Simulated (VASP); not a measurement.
A run of VASP 6.6.1:

Contents of INCAR:

```
SYSTEM = Ta
PREC = Accurate
ENCUT = 500
EDIFF = 1E-6
ISMEAR = 1
SIGMA = 0.05
LREAL = .FALSE.
LASPH = .TRUE.
NELM = 120
ALGO = Normal
ISIF = 2
LWAVE = .FALSE.
LCHARG = .FALSE.
GGA = PS
NBANDS = 18
GGA_COMPAT = .FALSE.
```

Contents of KPOINTS:

```
regular mesh
0
G
  10 10 5
  0 0 0
```

File POSCAR:

```
Ta
1.0
    2.9003700000      0.0000000000      0.0000000000
   -1.4501900000      2.5118000000      0.0000000000
    0.0000000000      0.0000000000      5.1662700000
Ta
2
Direct
    0.6666666667      0.3333333333      0.7500000000
    0.3333333333      0.6666666667      0.2500000000
```

Potentials or basis: VASP PAW PBE potentials, release 64 (Ta_pv).

Launch:

```sh
$ cat potpaw_PBE.64/Ta_pv/POTCAR > POTCAR
$ mpirun -np 1 vasp_std > vasp.out
```

Hardware: 1 thread of Intel(R) Xeon(R) Processor (Emerald Rapids) (shared host).

Task: Estimate the wall time of this run.

Result: It took 30 s on 1 thread of Intel(R) Xeon(R) Processor (Emerald Rapids), with other jobs on the host, peak memory 0.17 GiB. Counts: scf iterations 11, k points 42.
